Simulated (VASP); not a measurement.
Here is a VASP 6.6.1 calculation.

Contents of INCAR:

```
PREC = Accurate
ENCUT = 520
EDIFF = 1E-7
ISMEAR = -1
SIGMA = 0.05
LREAL = Auto
LASPH = True
NELM = 200
ALGO = Normal
ISIF = 2
LWAVE = False
LCHARG = False
ISPIN = 2
MAGMOM = 0 0 0 0.067 0 0 0 0 0 0 0 0 0 0 0 0.067 0 0 0 0 0 0 0.067 0 0 0 0 0 0 0 0 0.067 0 0 0.067 0 0 0 0 0 0 0 0 0.067 0 0 0 0 0 0 0.067 0 0 0 0 0 0 0 0 0 0 0 0.067 0 0 0 0 0 0 0.067 0 0.067 0 0 0 0.067 0 0 0 0.067 0 0 0 0 0 0 0 0 0 0 0 0 0 0 0.067 0.067 0.067
LORBIT = 11
GGA = PS
IBRION = 2
NSW = 100
EDIFFG = -0.03
ISYM = -1
GGA_COMPAT = False
NELMIN = 4
KPAR = 1
```

The input KPOINTS:

```
explicit points
1
Reciprocal
  0.25000000   0.25000000   0.25000000 1
```

The input POSCAR:

```
Be64HC32
1.0
    8.6212760000      0.0000000000      0.0000000000
    0.0000000000      8.6212760000      0.0000000000
    0.0000000000      0.0000000000      8.6212760000
Be C H
64 32 1
Direct
    0.3724140000      0.1249550000      0.1221610000
    0.3741860000      0.1250500000      0.6235220000
    0.3751440000      0.6234940000      0.1223470000
    0.3746030000      0.6251340000      0.6221450000
    0.8751110000      0.1267170000      0.1271430000
    0.8773140000      0.1230670000      0.6289950000
    0.8723900000      0.6239390000      0.1233020000
    0.8742230000      0.6236990000      0.6266940000
    0.1241570000      0.3753940000      0.1245220000
    0.1237000000      0.3759970000      0.6277090000
    0.1240770000      0.8744890000      0.1224970000
    0.1272890000      0.8735990000      0.6206860000
    0.6258780000      0.3753620000      0.1269800000
    0.6299240000      0.3714040000      0.6263270000
    0.6187840000      0.8721320000      0.1241850000
    0.6257580000      0.8725530000      0.6213750000
    0.1255480000      0.1207470000      0.3722880000
    0.1229570000      0.1276870000      0.8789180000
    0.1252490000      0.6252020000      0.3757460000
    0.1261840000      0.6244880000      0.8771660000
    0.6277880000      0.1249880000      0.3753950000
    0.6299290000      0.1236520000      0.8737990000
    0.6220100000      0.6271080000      0.3737750000
    0.6246890000      0.6233990000      0.8774310000
    0.1260720000      0.1202190000      0.1278320000
    0.1291370000      0.1228590000      0.6254250000
    0.1207410000      0.6248620000      0.1279640000
    0.1241160000      0.6259000000      0.6252370000
    0.6277620000      0.1250510000      0.1209310000
    0.6222340000      0.1239960000      0.6241550000
    0.6224980000      0.6238090000      0.1249230000
    0.6260900000      0.6253880000      0.6245490000
    0.3767250000      0.3738790000      0.3745890000
    0.3761000000      0.3772590000      0.8753400000
    0.3785670000      0.8737520000      0.3767270000
    0.3691850000      0.8743280000      0.8735190000
    0.8748360000      0.3749980000      0.3731430000
    0.8700500000      0.3749260000      0.8723620000
    0.8753030000      0.8783540000      0.3759310000
    0.8731850000      0.8769150000      0.8740040000
    0.3741480000      0.3731730000      0.1259140000
    0.3744570000      0.3750180000      0.6219950000
    0.3725240000      0.8790260000      0.1241500000
    0.3713790000      0.8725310000      0.6251150000
    0.8716780000      0.3726530000      0.1240620000
    0.8715380000      0.3805370000      0.6242140000
    0.8765070000      0.8764090000      0.1274980000
    0.8751250000      0.8748750000      0.6227890000
    0.3757270000      0.1227210000      0.3776660000
    0.3767640000      0.1247660000      0.8747150000
    0.3711510000      0.6247120000      0.3702960000
    0.3706850000      0.6255600000      0.8768840000
    0.8772010000      0.1181410000      0.3767870000
    0.8741210000      0.1297550000      0.8768760000
    0.8796520000      0.6267210000      0.3803470000
    0.8749770000      0.6278680000      0.8725380000
    0.1271060000      0.3752280000      0.3759730000
    0.1246140000      0.3736070000      0.8746420000
    0.1287430000      0.8761410000      0.3744880000
    0.1271020000      0.8739630000      0.8756720000
    0.6246530000      0.3767390000      0.3777910000
    0.6264930000      0.3755350000      0.8746830000
    0.6265470000      0.8797560000      0.3739430000
    0.6244730000      0.8751350000      0.8767900000
    0.9964300000      0.9956090000      0.9980760000
    0.9988140000      0.0011920000      0.5000270000
    0.9977350000      0.5002310000      0.9945680000
    0.0007400000      0.5044770000      0.5018810000
    0.5015040000      0.0024870000      0.9991770000
    0.4994310000      0.9966140000      0.4996260000
    0.4982410000      0.5053570000      0.0039980000
    0.4986880000      0.5020120000      0.5016790000
    0.2481820000      0.2500900000      0.0004860000
    0.2482570000      0.2528800000      0.4986770000
    0.2490850000      0.7520230000      0.9961200000
    0.2507070000      0.7488900000      0.4989740000
    0.7483750000      0.2521000000      0.0040540000
    0.7487960000      0.2470180000      0.4983750000
    0.7498440000      0.7513710000      0.9969260000
    0.7473230000      0.7460020000      0.4995100000
    0.2509100000      0.0037110000      0.2473240000
    0.2462890000      0.9989090000      0.7490110000
    0.2515200000      0.5007640000      0.2508540000
    0.2482110000      0.5001680000      0.7503940000
    0.7474110000      0.9987980000      0.2467750000
    0.7530520000      0.0032550000      0.7508280000
    0.7458400000      0.5029610000      0.2475220000
    0.7484630000      0.4943350000      0.7506180000
    0.0004650000      0.2498640000      0.2521590000
    0.0017550000      0.2494150000      0.7514240000
    0.9983690000      0.7494510000      0.2514790000
    0.0034680000      0.7502060000      0.7519680000
    0.4983620000      0.2451510000      0.2470000000
    0.4981660000      0.2511950000      0.7483630000
    0.5002270000      0.7490570000      0.2508120000
    0.4972000000      0.7544090000      0.7492600000
    0.4959260000      0.7488370000      0.4980760000
```

Potentials or basis: VASP PAW PBE potentials, release 64 (Be, C, H).

The run is started by

```sh
$ cat potpaw_PBE.64/Be/POTCAR potpaw_PBE.64/C/POTCAR potpaw_PBE.64/H/POTCAR > POTCAR
$ mpirun -np 8 vasp_std > vasp.out
```

(1) Estimate the site moments.

(2) Predict the net moment.

(3) Estimate the band gap on the k mesh.

(4) Estimate the energy gained by relaxing.

## Answers

(1) Be +0.00, -0.00 (each value once); C -0.00, +0.00, +0.03, +0.01 (each value once); H +0.23 μB.

(2) 1.00 μB per cell.

(3) 0.77 eV.

(4) 10.3 meV/atom.

The PBEsol relaxation behind this (97 atoms in its input) took 6.8 min on 8 MPI ranks of Intel Xeon Platinum 8488C (Sapphire Rapids). The host was shared, so the time is rough.
